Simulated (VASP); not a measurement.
Write the native input for VASP 6.6.1 that does the following.

| Item | Value |
| --- | --- |
| Task | single point |
| Functional | PBE |
| Potentials or basis | VASP PAW PBE potentials, release 64 (Cs_sv, La) |
| Cutoff | 520 eV |
| k mesh | 10 × 10 × 4 |
| Occupations | gaussian, width 0.1 eV |
| Spin | no spin polarisation |
| Dipole correction | no |
| Further INCAR settings | ALGO = Normal; EDIFF = 1e-06; NBANDS = 27 |

The structure of Cs3La lies in POSCAR:

```
Cs3La
1.0
    4.4068132572      0.0000000000      0.0000000000
    0.0000000000      4.4068132572      0.0000000000
    0.0000000000      0.0000000000     16.0726764535
Cs La
3 1
Direct
    0.5000000000      0.5000000000      0.2123080761
    0.5000000000      0.5000000000      0.7876919239
    0.0000000000      0.0000000000      0.5000000000
    0.0000000000      0.0000000000      0.0000000000
```

The cell was generated, and may not be a known phase.

These files were run (other wordings do the same):

INCAR

```
SYSTEM = Cs3La
ALGO = Normal ; EDIFF = 1E-6
ENCUT = 520 ; GGA = PE
ISIF = 2 ; ISMEAR = 0
LASPH = .True. ; LCHARG = .True.
LELF = .True. ; LREAL = .False.
LVHAR = .True. ; LWAVE = .False.
NBANDS = 27 ; NELM = 100
PREC = Accurate ; SIGMA = 0.1
```

KPOINTS

```
k-points
0
Gamma
  10 10 4
  0 0 0
```

Potentials or basis: VASP PAW PBE potentials, release 64 (Cs_sv, La).

The run is started by

```sh
$ cat potpaw_PBE.64/Cs_sv/POTCAR potpaw_PBE.64/La/POTCAR > POTCAR
$ mpirun -np 1 vasp_std > vasp.out
```

It gave:

```
Pressure               : 0.0 GPa
Largest force          : 0.006 eV/Å
Band gap on the k mesh : zero (bands 19 and 20 overlap by 0.68 eV)
```

Caveat: spin-orbit coupling is left out, which moves the levels of the heavy elements.

It took 19 min on 1 thread of Intel(R) Xeon(R) Platinum 8259CL CPU @ 2.50GHz (Skylake/Cascade Lake), on a shared host, peak memory 0.78 GiB.
